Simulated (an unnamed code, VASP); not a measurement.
# Two plane-wave programs on Ta3BN3

The input INCAR:

```
SYSTEM = Ta3BN3
PREC = Accurate
ENCUT = 600
EDIFF = 1E-6
ISMEAR = 0
SIGMA = 0.15
LREAL = .FALSE.
LASPH = .TRUE.
NELM = 80
ALGO = Normal
ISIF = 3
LWAVE = .FALSE.
LCHARG = .FALSE.
GGA = PE
IBRION = 2
NSW = 36
EDIFFG = -0.08
```

The input KPOINTS:

```
Automatic mesh
0
G
  3 3 3
  0 0 0
```

File POSCAR:

```
Ta3BN3
1.0
    4.7811199500      0.0000000000      0.0000000000
    0.0000000000      4.7811199500      0.0000000000
    0.0000000000      0.0000000000      4.7811199500
Ta B N
3 1 3
Direct
    0.5000000000      0.0000000000      0.0000000000
    0.0000000000      0.5000000000      0.0000000000
    0.0000000000      0.0000000000      0.5000000000
    0.0000000000      0.0000000000      0.0000000000
    0.0000000000      0.5000000000      0.5000000000
    0.5000000000      0.0000000000      0.5000000000
    0.5000000000      0.5000000000      0.0000000000
```

Input for the unnamed code:

```yaml
crystal:
  lattice:
    - [4.78111995, 0.0, 0.0]
    - [0.0, 4.78111995, 0.0]
    - [0.0, 0.0, 4.78111995]
  atoms:
    - { symbol: Ta, position: [0.5, 0.0, 0.0] }
    - { symbol: Ta, position: [0.0, 0.5, 0.0] }
    - { symbol: Ta, position: [0.0, 0.0, 0.5] }
    - { symbol: B, position: [0.0, 0.0, 0.0] }
    - { symbol: "N", position: [0.0, 0.5, 0.5] }
    - { symbol: "N", position: [0.5, 0.0, 0.5] }
    - { symbol: "N", position: [0.5, 0.5, 0.0] }
basis:
  ecutwfc: 420
kpoints:
  mp_grid: { grid: [3, 3, 3] }
hamiltonian:
  xc: pbe
scf:
  occupations: { method: gaussian, width: 0.15 }
  lower_state_search: "off"
output:
  forces: true
  stress: true
  eigenvalues: true
relax:
  adjacent_minimum: "off"
  f_tol: 0.08
  max_steps: 16
  cell: { stress_tol: 0.8 }
```

Alike in both runs: task relaxation of cell and atoms; functional PBE; k mesh 3 × 3 × 3; occupations gaussian, width 0.15 eV; no spin polarisation.

```csv
,VASP,unnamed code
version,VASP 6.6.1,unnamed code
potentials or method,"VASP PAW PBE potentials, release 64 (Ta_pv, B, N)","scalar-relativistic, plane waves, PAW"
plane-wave cutoff (eV),600,420
valence electrons in the cell,51,57
```

```tsv
	VASP	unnamed code	unnamed code less VASP
gap on the k mesh at the Fermi level, each at its own relaxed structure (eV)	none	none	-
relaxed volume (Å³/atom)	11.79	11.79	+0.001
relaxed length of the cell vector where the two differ most in proportion (Å)	4.354	4.354	+0.0001
```

A gap of «none» marks a metal or a gap that the smearing closes. VASP's potentials hold 51 valence electrons a cell and the unnamed code's 57, so a difference there can come from the potentials and not from the codes.

The k mesh is coarse, so the values compare programs but aren't converged. Spin-orbit coupling is off throughout. Noted on VASP's run: the volume moved by over 15 %.

Cost of the runs:

- unnamed code: 8 s of wall time on 1 thread of an Arm Neoverse V1, started by `dft run input.yaml --threads 1 --pin off --max-ram 2560MiB --backend cpu --events-out ev --progress --plain --runs-dir out`.

Each run was timed once on a shared host, so it is rough. The unnamed code's time covers its whole relaxation, of 6 steps. The unnamed code was a development build.
